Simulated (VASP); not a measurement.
Wanted: the native input for a VASP 6.6.1 run.

| Item | Value |
| --- | --- |
| Task | single point |
| Functional | LDA |
| Potentials or basis | VASP PAW LDA potentials, release 64 (Ag) |
| Cutoff | 500 eV |
| k mesh | 11 × 11 × 11 |
| Occupations | methfessel-paxton, width 0.05 eV |
| Spin | no spin polarisation |
| Dipole correction | no |
| Further INCAR settings | ALGO = Normal; EDIFF = 1e-06; NBANDS = 12 |

The structure of Ag lies in POSCAR:

```
Ag
1.0
    2.8263780015      0.0000000000      0.0000000000
    1.4131890007      2.4477151500      0.0000000000
    1.4131890007      0.8159050500      2.3077279746
Ag
1
Direct
    0.0000000000      0.0000000000      0.0000000000
```

One way to write it, as run:

INCAR

```
SYSTEM = Ag
PREC = Accurate
ENCUT = 500
EDIFF = 1E-6
ISMEAR = 1
SIGMA = 0.05
LREAL = .FALSE.
LASPH = .TRUE.
NELM = 120
ALGO = Normal
ISIF = 2
LWAVE = .FALSE.
LCHARG = .TRUE.
GGA = CA
LELF = .TRUE.
LVHAR = .TRUE.
NBANDS = 12
GGA_COMPAT = .FALSE.
```

KPOINTS

```
regular mesh
0
G
  11 11 11
  0 0 0
```

Potentials or basis: VASP PAW LDA potentials, release 64 (Ag).

The run is started by

```sh
$ cat potpaw_LDA.64/Ag/POTCAR > POTCAR
$ mpirun -np 1 vasp_std > vasp.out
```

It gave:

```json
{
  "Pressure": "0.2 GPa",
  "Band gap on the k mesh": "zero (an odd number of electrons rules out a gap without spin polarisation)"
}
```

Wall time 7.8 s on 1 thread of Intel Xeon 8481C (shared host), peak memory 0.13 GiB.
